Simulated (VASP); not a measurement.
Write the native input for VASP 6.6.1 that does the following.

* Task: single point
* Functional: PBE
* Dispersion: D3(BJ)
* Potentials or basis: VASP PAW PBE potentials, release 64 (C)
* Cutoff: 600 eV
* k mesh: 12 × 12 × 10
* Occupations: gaussian, width 0.05 eV
* Spin: no spin polarisation
* Dipole correction: no
* Further INCAR settings: ALGO = Normal; EDIFF = 1e-06; NBANDS = 16; ISYM = 0

The structure of C lies in POSCAR:

```
C
1.0
    0.0000000000     -1.7857375322     -1.7857375322
   -1.7857375322      0.0000000000     -1.7857375322
    1.7857375322      1.7857375322     -3.5714750644
C
4
Direct
    0.7637169666      0.7431415206      0.7499999921
    0.2362830334      0.2568584794      0.2500000079
    0.3887169666      0.3681415206      0.8749999921
    0.8612830334      0.8818584794      0.3750000079
```

One way to write it, as run:

INCAR

```
SYSTEM = C
PREC = Accurate
ENCUT = 600
EDIFF = 1E-6
ISMEAR = 0
SIGMA = 0.05
LREAL = .False.
LASPH = .True.
NELM = 120
ALGO = Normal
ISIF = 2
LWAVE = .False.
LCHARG = .False.
GGA = PE
IVDW = 12
NBANDS = 16
ISYM = 0
GGA_COMPAT = .False.
```

KPOINTS

```
Automatic mesh
0
Gamma
  12 12 10
  0 0 0
```

Potentials or basis: VASP PAW PBE potentials, release 64 (C).

Launch:

```sh
$ cat potpaw_PBE.64/C/POTCAR > POTCAR
$ mpirun -np 1 vasp_std > vasp.out
```

Results of the run:

| Item | Value |
| --- | --- |
| Pressure | -5.3 GPa |
| Largest force | 0.398 eV/Å |
| Band gap on the k mesh | 4.15 eV |
| Dispersion energy per atom | -0.191 eV |

Caveat: the cell stands under tension.

It took 4.4 min on 1 thread of Oxide Virtual Turin-like Processor (shared host), peak memory 0.31 GiB.
